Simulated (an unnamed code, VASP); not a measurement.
**One calculation of I, two programs**

File POSCAR:

```
I
1.0
    3.8700618714     -2.3126027455      0.0000000000
    3.8700618714      2.3126027455      0.0000000000
    0.0000000000      0.0000000000      9.8887364343
I
4
Direct
    0.8457316503      0.1542683497      0.1200270611
    0.6542683497      0.3457316503      0.6200270611
    0.1542683497      0.8457316503      0.8799729389
    0.3457316503      0.6542683497      0.3799729389
```

File INCAR.step1:

```
SYSTEM = I
ALGO = Normal
EDIFF = 1E-5
ENCUT = 550
GGA = PE
GGA_COMPAT = .False.
ISMEAR = 1
LASPH = .True.
LCHARG = .False.
LREAL = .False.
LWAVE = .True.
NBANDS = 22
NELM = 120
PREC = Accurate
SIGMA = 0.03
```

INCAR.step2

```
SYSTEM = I
ALGO = Normal
EDIFF = 1E-6
ENCUT = 550
GGA_COMPAT = .False.
ISIF = 2
ISMEAR = 1
ISTART = 1
LASPH = .True.
LCHARG = .False.
LMIXTAU = .True.
LREAL = .False.
LWAVE = .False.
METAGGA = R2SCAN
NBANDS = 22
NELM = 120
PREC = Accurate
SIGMA = 0.03
```

File KPOINTS:

```
k-points
0
Gamma
  8 8 4
  0 0 0
```

Input for the unnamed code:

```yaml
crystal:
  lattice:
    - [3.8700618714, -2.3126027455, 0.0]
    - [3.8700618714, 2.3126027455, 0.0]
    - [0.0, 0.0, 9.8887364343]
  atoms:
    - { symbol: I, position: [0.8457316503, 0.1542683497, 0.1200270611] }
    - { symbol: I, position: [0.6542683497, 0.3457316503, 0.6200270611] }
    - { symbol: I, position: [0.1542683497, 0.8457316503, 0.8799729389] }
    - { symbol: I, position: [0.3457316503, 0.6542683497, 0.3799729389] }
hamiltonian:
  xc: r2scan
  pseudopotentials:
    kind: paw
    paw:
      I: "pseudopotentials/I.paw"
basis:
  ecutwfc: 500
  fft_grid_basis: typed
kpoints:
  mp_grid: { grid: [8, 8, 4], shift: [0, 0, 0] }
magnetization:
  spin_polarized: false
scf:
  occupations: { method: methfessel_paxton, width: 0.03 }
  lower_state_search: "off"
output:
  stress: true
```

Alike in both runs: task single point; functional r2SCAN; k mesh 8 × 8 × 4; occupations methfessel-paxton of order 1, width 0.03 eV; no spin polarisation.

|  | VASP | unnamed code |
| --- | --- | --- |
| version | VASP 6.6.1 | unnamed code |
| potentials or method | VASP PAW PBE potentials, release 64 (I) | plane waves (500 eV) with PAW, scalar-relativistic |
| plane-wave cutoff (eV) | 550 | 500 |
| valence electrons in the cell | 28 | 68 |

|  | VASP | unnamed code | unnamed code less VASP |
| --- | --- | --- | --- |
| pressure (GPa) | -0.1 | 0.0 | +0.05 |
| traceless stress, the component that is largest in VASP (GPa) | -0.06 | -0.03 | +0.027 |

VASP's potentials were made for PBE, not for r2SCAN. With one functional, cell and mesh, what is left measures potentials, basis and numerics. VASP's potentials hold 28 valence electrons a cell and the unnamed code's 68, so a difference there can come from the potentials and not from the codes.

Neither program's run includes spin-orbit coupling.

How long it took:

- unnamed code: 15 s of wall time on 2 threads of an Intel Xeon Platinum 8375C (Ice Lake), started by `dft run input.yaml --threads 2 --pin off --max-ram 5120MiB --backend cpu --events-out ev --progress --plain --runs-dir out`.

Each time is that of a single run on a host shared with other jobs, which can slow it. A time includes anything else that the run computed. The unnamed code was a development build.
